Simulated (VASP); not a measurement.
# As4S (Pm-3m) in VASP: a series of runs

As4S is run at these levels: PBE; tasks: relaxation of cell and atoms, single point.

All numbers are computed with VASP 6.6.1; they aren't measurements. Logs are shortened: lines on timing, memory, paths and dates and some standing lists are left out, and cuts for length are marked.

## (1) The cell of the first run

The structure is cubic, space group Pm-3m (No. 221). The conventional cell has a = 4.819 Å, b = 4.819 Å, c = 4.819 Å, α = 90.00°, β = 90.00°, γ = 90.00°. Within 4.5 Å of As (site symmetry m-3m) lie 12 As at 3.41 Å and 8 S at 4.17 Å. Within 3.2 Å of As (site symmetry 4/mmm) lie 2 S at 2.41 Å. S (site symmetry m-3m) has 6 As at 2.41 Å within 3.2 Å.

The cell was generated, and may not be a known phase.

## (2) Relaxation of cell and atoms, PBE

INCAR reads:

```
SYSTEM = As4S
PREC = Accurate ; ENCUT = 500
EDIFF = 1E-7 ; ISMEAR = 0
SIGMA = 0.1 ; LREAL = .False.
LASPH = .True. ; NELM = 120
ALGO = Normal ; ISIF = 3
LWAVE = .False. ; LCHARG = .False.
GGA = PE ; IBRION = 2
NSW = 100 ; EDIFFG = -0.01
GGA_COMPAT = .False. ; NELMIN = 4
```

KPOINTS reads:

```
Automatic mesh
0
Gamma
  8 8 8
  0 0 0
```

POSCAR reads:

```
As4S
1.0
    4.8191056251      0.0000000000      0.0000000000
    0.0000000000      4.8191056251      0.0000000000
    0.0000000000      0.0000000000      4.8191056251
As S
4 1
Direct
    0.0000000000      0.0000000000      0.0000000000
    0.5000000000      0.5000000000      0.0000000000
    0.5000000000      0.0000000000      0.5000000000
    0.0000000000      0.5000000000      0.5000000000
    0.5000000000      0.5000000000      0.5000000000
```

Potentials or basis: VASP PAW PBE potentials, release 64 (As, S).

Run with:

```
> cat potpaw_PBE.64/As/POTCAR potpaw_PBE.64/S/POTCAR > POTCAR
> mpirun -np 1 vasp_std > vasp.out
```

OUTCAR:

```text
SYSTEM = As4S
   PREC = Accurate
   ENCUT = 500
   EDIFF = 1E-7
   ISMEAR = 0
   LREAL = .False.
   LASPH = .True.
   NELM = 120
   ISIF = 3
   GGA = PE
   IBRION = 2
   NSW = 100
   EDIFFG = -0.01
   NELMIN = 4

 ion  position               nearest neighbor table
   1  0.000  0.000  0.000-
   2  0.500  0.500  0.000-   5 2.41   5 2.41
   3  0.500  0.000  0.500-   5 2.41   5 2.41
   4  0.000  0.500  0.500-   5 2.41   5 2.41
   5  0.500  0.500  0.500-   2 2.41   3 2.41   4 2.41   2 2.41   3 2.41   4 2.41

  LATTYP: Found a simple cubic cell.
 ALAT       =     4.8191056251

  Lattice vectors:

 A1 = (   4.8191056251,   0.0000000000,   0.0000000000)
 A2 = (   0.0000000000,   4.8191056251,   0.0000000000)
 A3 = (   0.0000000000,   0.0000000000,   4.8191056251)

Analysis of symmetry for initial positions (statically):
=====================================================================
 Subroutine PRICEL returns:
 Original cell was already a primitive cell.

 Routine SETGRP: Setting up the symmetry group for a
 simple cubic supercell.

 Subroutine GETGRP returns: Found 48 space group operations
 (whereof 48 operations were pure point group operations)
 out of a pool of 48 trial point group operations.

The static configuration has the point symmetry O_h .

Analysis of symmetry for dynamics (positions and initial velocities):
=====================================================================
 Subroutine PRICEL returns:
 Original cell was already a primitive cell.

 Routine SETGRP: Setting up the symmetry group for a
 simple cubic supercell.

 Subroutine GETGRP returns: Found 48 space group operations
 (whereof 48 operations were pure point group operations)
 out of a pool of 48 trial point group operations.

The dynamic configuration has the point symmetry O_h .

 Subroutine INISYM returns: Found 48 space group operations
 (whereof 48 operations are pure point group operations),
 and found     1 'primitive' translations

----------------------------------------------------------------------------------------

                                     Primitive cell

  volume of cell :     111.9178

  direct lattice vectors                    reciprocal lattice vectors
     4.819105625  0.000000000  0.000000000     0.207507384  0.000000000  0.000000000
     0.000000000  4.819105625  0.000000000     0.000000000  0.207507384  0.000000000
     0.000000000  0.000000000  4.819105625     0.000000000  0.000000000  0.207507384

  length of vectors
     4.819105625  4.819105625  4.819105625     0.207507384  0.207507384  0.207507384

  position of ions in fractional coordinates (direct lattice)
     0.000000000  0.000000000  0.000000000
     0.500000000  0.500000000  0.000000000
     0.500000000  0.000000000  0.500000000
     0.000000000  0.500000000  0.500000000
     0.500000000  0.500000000  0.500000000

  ion indices of the primitive-cell ions
   primitive index   ion index
                 1           1
                 2           2
                 3           3
                 4           4
                 5           5

----------------------------------------------------------------------------------------

 KPOINTS: Automatic mesh

Automatic generation of k-mesh.
 Grid dimensions read from file:
 generate k-points for:    8    8    8

 Generating k-lattice:

  Cartesian coordinates                     Fractional coordinates (reciprocal lattice)
     0.025938423  0.000000000  0.000000000     0.125000000  0.000000000  0.000000000
     0.000000000  0.025938423  0.000000000     0.000000000  0.125000000  0.000000000
     0.000000000  0.000000000  0.025938423     0.000000000  0.000000000  0.125000000

  Length of vectors
     0.025938423  0.025938423  0.025938423

  Shift w.r.t. Gamma in fractional coordinates (k-lattice)
     0.000000000  0.000000000  0.000000000

 Subroutine IBZKPT returns following result:
 ===========================================

 Found     35 irreducible k-points:

 Following reciprocal coordinates:
            Coordinates               Weight
  0.000000  0.000000  0.000000      1.000000
  0.125000  0.000000  0.000000      6.000000
  0.250000  0.000000  0.000000      6.000000
  0.375000  0.000000  0.000000      6.000000
  0.500000  0.000000  0.000000      3.000000
  0.125000  0.125000  0.000000     12.000000
[... 16 lines left out ...]
  0.375000  0.375000  0.125000     24.000000
  0.500000  0.375000  0.125000     24.000000
 [... further k-points ...]
   k-points           NKPTS =     35   k-points in BZ     NKDIM =     35   number of bands    NBANDS=     17
   number of dos      NEDOS =    301   number of ions     NIONS =      5
   total plane-waves  NPLWV =  46656
   dimension x,y,z NGX =    36 NGY =   36 NGZ =   36
   dimension x,y,z NGXF=    72 NGYF=   72 NGZF=   72
   ions per type =               4   1
   NGX,Y,Z   is equivalent  to a cutoff of  12.42, 12.42, 12.42 a.u.
   NGXF,Y,Z  is equivalent  to a cutoff of  24.84, 24.84, 24.84 a.u.
 SYSTEM =  As4S
   PREC   = accura    normal or accurate (medium, high low for compatibility)
   ISTART =      0    job   : 0-new  1-cont  2-samecut
   ICHARG =      2    charge: 1-file 2-atom 10-const
   ISPIN  =      1    spin polarized calculation?
   LNONCOLLINEAR =      F non collinear calculations
   LSORBIT =      F    spin-orbit coupling
   LASPH  =      T    aspherical Exc in radial PAW
   ENCUT  =  500.0 eV  36.75 Ry    6.06 a.u.   8.79  8.79  8.79*2*pi/ulx,y,z
   NELM   =    120;   NELMIN=  4; NELMDL= -5     # of ELM steps
   EDIFF  = 0.1E-06   stopping-criterion for ELM
   LREAL  =      F    real-space projection
   EDIFFG = -.1E-01   stopping-criterion for IOM
   NSW    =    100    number of steps for IOM
   IBRION =      2    ionic relax: 0-MD 1-quasi-New 2-CG
   NFREE  =      1    steps in history (QN), initial steepest desc. (CG)
   ISIF   =      3    stress and relaxation
   ISYM   =      2    0-nonsym 1-usesym 2-fastsym
   POTIM  = 0.5000    time-step for ionic-motion
   TEBEG  =    0.0;   TEEND  =   0.0 temperature during run
   PSTRESS=    0.0 pullay stress
   NELECT =      26.0000    total number of electrons
   NUPDOWN=      -1.0000    fix difference up-down
   EMIN   =  10.00;   EMAX   =-10.00  energy-range for DOS
   EFERMI =   0.00;   METHOD = LEGACY
   ISMEAR =     0;   SIGMA  =   0.10  broadening in eV -4-tet -1-fermi 0-gaus
   EFERMI_NEDOS =   21; number of points for ismear=-14 and -15
   IALGO  =     38    algorithm
   IMIX   =      4    mixing-type and parameters
     AMIX     =   0.40;   BMIX     =  1.00
     AMIX_MAG =   1.60;   BMIX_MAG =  1.00
  volume/ion in A,a.u.               =      22.38       151.05
  Fermi-wavevector in a.u.,A,eV,Ry     =   1.006390  1.901801 13.780255  1.012820
  Thomas-Fermi vector in A             =   2.139129
   LORBIT       =      0    0 simple, 1 ext, 2 COOP (PROOUT), +10 PAW based schemes
   GGA     = PE    functional components
   LHFCALC =     F    Hartree Fock is set to
   AEXX    =    0.0000 exact exchange contribution
   IVDW    =     0    specifies the selected vdW correction
   LEPSILON=     F    determine dielectric tensor
   LRPA    =     F    only Hartree local field effects (RPA)
 conjugate gradient relaxation of ions
 non-spin polarized calculation
 Gauss-broadening in eV      SIGMA  =   0.10
  energy-cutoff  :      500.00
  volume of cell :      111.92
 maximum number of plane-waves:      2897
 NGX is ok and might be reduce to    36

--------------------------------------- Ionic step        1  -------------------------------------------

 number of electron      26.0000004 magnetization

 Free energy of the ion-electron system (eV)
  ---------------------------------------------------
  ext. energy  EPLUGINS =         0.00000000
  ---------------------------------------------------
  free energy    TOTEN  =       -18.64418848 eV

  energy without entropy =      -18.62090305  energy(sigma->0) =      -18.63254576

------------------------ aborting loop because EDIFF is reached ----------------------------------------

  FORCE on cell =-STRESS in cart. coord.  units (eV):
  Direction    XX          YY          ZZ          XY          YZ          ZX
  --------------------------------------------------------------------------------------
  -------------------------------------------------------------------------------------
  Total       -0.6329812     -0.6329812     -0.6329812     -0.0000000      0.0000000     -0.0000000
  in kB       -9.0615410     -9.0615410     -9.0615410     -0.0000000      0.0000000     -0.0000000
  external PRESSURE =      -9.0615410 kB  Pullay stress =       0.0000000 kB
[... 63 lines left out ...]
  energy  without entropy=      -18.6255917601  energy(sigma->0) =      -18.63713800

--------------------------------------- Ionic step        3  -------------------------------------------

 number of electron      26.0000006 magnetization

 Free energy of the ion-electron system (eV)
  ---------------------------------------------------
  ext. energy  EPLUGINS =         0.00000000
  ---------------------------------------------------
  free energy    TOTEN  =       -18.64894525 eV

  energy without entropy =      -18.62582193  energy(sigma->0) =      -18.63738359

 E-fermi :   4.7505     XC(G=0):  -9.8869

 val. band max:        4.7491179946   @ k =   0.5000   0.3750   0.0000
 cond. band min:       4.7595688271   @ k =   0.5000   0.3750   0.2500
 fundamental gap:      0.0104508325
 Fermi energy:         4.7505149942

 k-point     1 :       0.0000    0.0000    0.0000
  band No.  band energies     occupation
      1     -11.7303      2.00000
      2      -5.8966      2.00000
      3      -5.0331      2.00000
      4      -5.0331      2.00000
      5      -2.7758      2.00000
      6      -2.7758      2.00000
[... 9 lines left out ...]
     16       7.4341      0.00000
     17       7.4341      0.00000
[... 443 lines left out ...]
      1     -11.0436      2.00000
      2      -6.9884      2.00000
      3      -6.6833      2.00000
      4      -5.4052      2.00000
      5      -5.0331      2.00000
      6      -1.5177      2.00000
[... 9 lines left out ...]
     16       6.3200      0.00000
     17       6.5303      0.00000

 [... further k-points ...]

------------------------ aborting loop because EDIFF is reached ----------------------------------------

  FORCE on cell =-STRESS in cart. coord.  units (eV):
  Direction    XX          YY          ZZ          XY          YZ          ZX
  --------------------------------------------------------------------------------------
  -------------------------------------------------------------------------------------
  Total        0.0014381      0.0014381      0.0014381     -0.0000000     -0.0000000      0.0000000
  in kB        0.0208973      0.0208973      0.0208973     -0.0000000     -0.0000000      0.0000000
  external PRESSURE =       0.0208973 kB  Pullay stress =       0.0000000 kB
[... 20 lines left out ...]
  FREE ENERGIE OF THE ION-ELECTRON SYSTEM (eV)
  ---------------------------------------------------
  free  energy   TOTEN  =       -18.6489452461 eV

  energy  without entropy=      -18.6258219299  energy(sigma->0) =      -18.63738359

 reached required accuracy - stopping structural energy minimisation
```

Run time: 2.2 min. Hardware: 1 thread of Intel Xeon 8481C, shared host; peak memory 0.24 GiB.

What came out:

| Quantity | Value |
| --- | --- |
| Free energy | -18.6489 eV |
| Relaxed volume | 22.05 Å³/atom |
| Relaxed cell | a = 4.795 Å, b = 4.795 Å, c = 4.795 Å, α = 90.00°, β = 90.00°, γ = 90.00° |
| Space group after relaxing (to 0.1 Å) | Pm-3m (No. 221) |
| Energy gained by relaxing | 1.0 meV/atom |
| Ionic steps | 3 |
| Pressure after relaxing | 0.0 GPa |
| Band gap on the k mesh | zero (bands 13 and 14 overlap by 2.13 eV) |

Step by step:
```
step  energy change (eV)  largest force (eV/Å)  pressure (GPa)  volume (Å³)
   1              0.0000                0.0000           -0.91       111.92
   2             -0.0045                0.0000            0.22       109.88
   3             -0.0048                0.0000            0.00       110.26
```

Final structure:
```xyz
5
Lattice="4.7952 0.0000 0.0000 0.0000 4.7952 0.0000 0.0000 0.0000 4.7952" Properties=species:S:1:pos:R:3 pbc="T T T"
As    0.0000    0.0000    0.0000
As    2.3976    2.3976    0.0000
As    2.3976    0.0000    2.3976
As    0.0000    2.3976    2.3976
S     2.3976    2.3976    2.3976
```

## (3) Single point, PBE

This run uses another cell than the first one, of 24.20 Å³/atom.

INCAR reads:

```
SYSTEM = As4S
PREC = Accurate
ENCUT = 500
EDIFF = 1E-6
ISMEAR = 0
SIGMA = 0.1
LREAL = .FALSE.
LASPH = .TRUE.
NELM = 120
ALGO = Normal
ISIF = 2
LWAVE = .FALSE.
LCHARG = .TRUE.
GGA = PE
LELF = .TRUE.
LVHAR = .TRUE.
NBANDS = 21
GGA_COMPAT = .FALSE.
```

KPOINTS reads:

```
Automatic mesh
0
G
  4 4 4
  0 0 0
```

POSCAR, as its differences from that of step 2:

```diff
@@ -2,5 +2,5 @@
 1.0
-    4.8191056251      0.0000000000      0.0000000000
-    0.0000000000      4.8191056251      0.0000000000
-    0.0000000000      0.0000000000      4.8191056251
+    4.9457716000      0.0000000000      0.0000000000
+    0.0000000000      4.9457716000      0.0000000000
+    0.0000000000      0.0000000000      4.9457716000
 As S
```

Potentials or basis: VASP PAW PBE potentials, release 64 (As, S).

Run with:

```
> cat potpaw_PBE.64/As/POTCAR potpaw_PBE.64/S/POTCAR > POTCAR
> mpirun -np 1 vasp_std > vasp.out
```

Wall time 25 s (1 thread of Intel Xeon (Emerald Rapids), shared host); peak memory 0.2 GiB.

Results (log left out):

```
Free energy            : -18.3113 eV
Pressure               : -4.0 GPa
Band gap on the k mesh : zero (bands 13 and 14 overlap by 1.35 eV)
```

Levels at points of the mesh, in eV from the Fermi level:
| k point | band 10 | band 11 | band 12 | band 13 | band 14 | band 15 | band 16 | band 17 |
| --- | --- | --- | --- | --- | --- | --- | --- | --- |
| (0.00, 0.00, 0.00) | -1.81 | -1.81 | 0.04 | 0.04 | 0.04 | 2.30 | 2.30 | 2.30 |
| (0.50, 0.00, 0.00) | -2.03 | -0.88 | -0.87 | -0.11 | -0.11 | 0.15 | 0.55 | 1.05 |
| (0.50, 0.50, 0.00) | -1.67 | -1.67 | -1.28 | -1.28 | -0.85 | -0.26 | 0.58 | 1.81 |
| (0.50, 0.50, 0.50) | -1.48 | -1.48 | -0.20 | -0.20 | 1.20 | 1.70 | 1.70 | 1.70 |

Caveat: the cell stands under tension.

The gap in the log of VASP goes by the Fermi energy; the results here count the filled bands.